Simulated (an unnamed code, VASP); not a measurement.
MoS2 in VASP and in the unnamed code

The input POSCAR:

```
MoS2
1.0
    3.1838783761      0.0000000000      0.0000000000
   -1.5919391881      2.7573195563      0.0000000000
    0.0000000000      0.0000000000     30.5725179208
Mo S
1 2
Direct
    0.3333333333      0.6666666667      0.2943820337
    0.6666666667      0.3333333333      0.3451609945
    0.6666666667      0.3333333333      0.2436030729
```

INCAR.step1

```
SYSTEM = MoS2
PREC = Accurate ; ENCUT = 520
ISMEAR = 0 ; SIGMA = 0.01
LREAL = .FALSE. ; LASPH = .TRUE.
NELM = 60 ; LDIPOL = .TRUE.
IDIPOL = 3 ; DIPOL = 0.5 0.5 0.294
NBANDS = 20 ; GGA = PE
ALGO = Normal ; EDIFF = 1E-4
LWAVE = .TRUE. ; LCHARG = .FALSE.
```

File INCAR.step2:

```
SYSTEM = MoS2
PREC = Accurate ; ENCUT = 520
EDIFF = 1E-6 ; ISMEAR = 0
SIGMA = 0.01 ; LREAL = .FALSE.
LASPH = .TRUE. ; NELM = 60
ALGO = Normal ; ISIF = 2
LWAVE = .FALSE. ; LCHARG = .TRUE.
LDIPOL = .TRUE. ; IDIPOL = 3
DIPOL = 0.5 0.5 0.294 ; METAGGA = R2SCAN
LMIXTAU = .TRUE. ; LELF = .TRUE.
LVHAR = .TRUE. ; LVACPOTAV = .TRUE.
NBANDS = 20 ; ISTART = 1
```

The input KPOINTS:

```
regular mesh
0
G
  6 6 1
  0 0 0
```

Input for the unnamed code:

```yaml
crystal:
  lattice:
    - [3.1838783761, 0.0, 0.0]
    - [-1.5919391881, 2.7573195563, 0.0]
    - [0.0, 0.0, 30.5725179208]
  atoms:
    - { symbol: Mo, position: [0.3333333333, 0.6666666667, 0.2943820337] }
    - { symbol: S, position: [0.6666666667, 0.3333333333, 0.3451609945] }
    - { symbol: S, position: [0.6666666667, 0.3333333333, 0.2436030729] }
  periodic: [true, true, false]
kpoints:
  mp_grid: { grid: [6, 6, 1] }
hamiltonian:
  xc: r2scan
scf:
  occupations: { method: fixed }
output:
  optics:
    e_range: [0, 10]
    de: 0.05
    sigma: 0.15
    scissors: 0.3
    scheme: gaussian
    bands: { spectra_wanted_up_to: 10 }
  write_density: true
  write_potential: true
  elf: true
  volumetric_format: npy
```

Alike in both runs: task single point; functional r2SCAN; k mesh 6 × 6 × 1; no spin polarisation.

```csv
,VASP,unnamed code
version,VASP 6.6.1,unnamed code
potentials or method,"VASP PAW PBE potentials, release 64 (Mo_sv, S)","plane waves, PAW"
plane-wave cutoff (eV),520,500
occupations,"gaussian, width 0.01 eV",fixed
valence electrons in the cell,26,26
```

|  | VASP | unnamed code | unnamed code less VASP |
| --- | --- | --- | --- |
| gap on the k mesh at the Fermi level (eV) | 1.69 | 1.67 | -0.015 |

VASP's potentials were made for PBE, not for r2SCAN. The unnamed code's warnings: xc potential rough in thin density.

Run times:

|  | VASP | unnamed code |
| --- | --- | --- |
| wall time | not given | 21 s |
| run on | 1 core | 4 threads |
| processor | Intel Xeon 6975P-C (Granite Rapids) | Arm Neoverse V1 |
| launch command | `mpirun -np 1 vasp_std > vasp.out` | `dft run input.yaml --threads 4 --pin off --max-ram 5529MiB --backend cpu --events-out ev --progress --plain --runs-dir out` |

Each run was timed once on a shared host, so it is rough. A time includes anything else that the run computed. The unnamed code was a development build.
